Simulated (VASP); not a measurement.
A run of VASP 6.6.1 is set up as follows.

Contents of INCAR:

```
PREC = Accurate
ENCUT = 520
EDIFF = 1E-6
ISMEAR = -1
SIGMA = 0.1
LREAL = False
LASPH = True
NELM = 60
ALGO = Normal
ISIF = 2
LWAVE = False
LCHARG = False
GGA = PE
NBANDS = 10
```

Contents of KPOINTS:

```
regular mesh
0
Gamma
  21 21 21
```

File POSCAR:

```
Fe
1.0
   -1.3233322915      1.3233322915      1.3233322915
    1.3233322915     -1.3233322915      1.3233322915
    1.3233322915      1.3233322915     -1.3233322915
Fe
1
Direct
    0.0000000000      0.0000000000      0.0000000000
```

Potentials or basis: VASP PAW PBE potentials, release 64 (Fe).

Command:

```console
$ cat potpaw_PBE.64/Fe/POTCAR > POTCAR
$ mpirun -np 1 vasp_std > vasp.out
```

(1) What does it give for the pressure?

(2) What does it give for the band gap on the k mesh?

Answers

(1) 44.3 GPa.

(2) zero (band 4 reaches 9.41 eV, above the bottom of band 5 at 7.01 eV).

Caveat: the run has no spin polarisation.

Cost: the PBE single point behind this took 20 s of wall time on one MPI rank of AMD EPYC 7R43 (Zen 3). The host was shared with other jobs, which can slow a run.
